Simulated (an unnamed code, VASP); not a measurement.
## One calculation of Si, two programs

```
CELL_PARAMETERS angstrom
3.34558 -3.34558 1.93042
3.34558 3.34558 -1.93042
-3.34558 3.34558 5.79125
ATOMIC_POSITIONS crystal
Si 0.15341 0.35722 0.15341
Si 0.58931 0.35722 0.58931
Si 0.41069 0.64278 0.41069
Si 0.91069 0.64278 0.91069
Si 0.73208 0.00000 0.08931
Si 0.23208 0.00000 0.58931
Si 0.76792 0.00000 0.41069
Si 0.26792 0.00000 0.91069
```

Alike in both runs: task single point; functional PBE; k mesh 8 × 8 × 8; occupations gaussian, width 0.05 eV; no spin polarisation.

|  | VASP | unnamed code |
| --- | --- | --- |
| version | VASP 6.6.1 | unnamed code |
| potentials or method | VASP PAW PBE potentials, release 64 (Si) | scalar-relativistic, plane waves, PAW |
| plane-wave cutoff (eV) | 520 | 420 |
| valence electrons in the cell | 32 | 32 |

|  | VASP | unnamed code | unnamed code less VASP |
| --- | --- | --- | --- |
| gap on the k mesh at the Fermi level (eV) | none | none | - |
| pressure (GPa) | 2.5 | 2.6 | +0.08 |
| traceless stress, the component that is largest in VASP (GPa) | 4.11 | 4.15 | +0.033 |
| rms of the force components (eV/Å) | 2.227 | 2.241 | +0.0142 |

Atom by atom the forces differ by 0.015 eV/Å (rms over components). A gap of «none» marks a metal or a gap that the smearing closes. With one functional, cell and mesh, what is left measures potentials, basis and numerics.

Cost of the runs:

- unnamed code: 98 s of wall time on 2 threads of an Arm Neoverse N1, started by `dft run input.yaml --threads 2 --pin off --max-ram 4096MiB --backend cpu --events-out ev --progress --plain --runs-dir out`.

Each time is that of a single run on a host shared with other jobs, which can slow it. A time includes anything else that the run computed. The unnamed code was a development build.
